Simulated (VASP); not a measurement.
Runs of VASP 6.6.1 on Na. The structure is that of space group Fm-3m (No. 225), or close to it. The cells are those of the table. This isn't the form of Na at room conditions, which is bcc.

```csv
task,cell,gap on the mesh (eV),pressure (GPa)
relaxation of cell and atoms,"relaxed to 200 GPa from a = 2.267 Å, angles 60.0°, 1 atom",none,199.9
relaxation of cell and atoms,"relaxed to 300 GPa from a = 2.155 Å, angles 60.0°, 1 atom",none,300.0
single point,"a = 2.267 Å, angles 60.0°, 1 atom",none,(a)
relaxation of cell and atoms,"relaxed to 400 GPa from a = 2.155 Å, angles 60.0°, 1 atom",none,400.0
single point,"a = 2.077 Å, angles 60.0°, 1 atom",none,403.9
```

Alike in all rows: level PBEsol; potentials or basis VASP PAW PBE potentials, release 64 (Na_pv); no spin polarisation; k mesh 22 × 22 × 22; cutoff (eV) 500; smearing gaussian 0.1 eV.

Fill in the values left out.

(a) 201.8.

Caveats: the PAW data sets were made with another functional, which shifts forces and pressure a little; the cell is relaxed towards a set pressure, so the run minimises the enthalpy, not the energy (at least some runs); the cell stands under pressure (at least some runs); atoms lie so close that the PAW spheres overlap strongly, which falsifies energies and pressures (at least some runs).

A gap of «none» marks levels without a gap at the run's occupations.

Wall time of the runs: PBEsol single point (2 runs), 10 to 17 s each; PBEsol cell relaxation (3 runs), 15 to 31 s each. They ran on one MPI rank of Intel Xeon (Emerald Rapids) or Intel Xeon 8481C. Launch command: `mpirun -np 1 vasp_std > vasp.out`. The times give a sense of scale, and aren't a controlled comparison. The hosts were shared, so the times are rough.
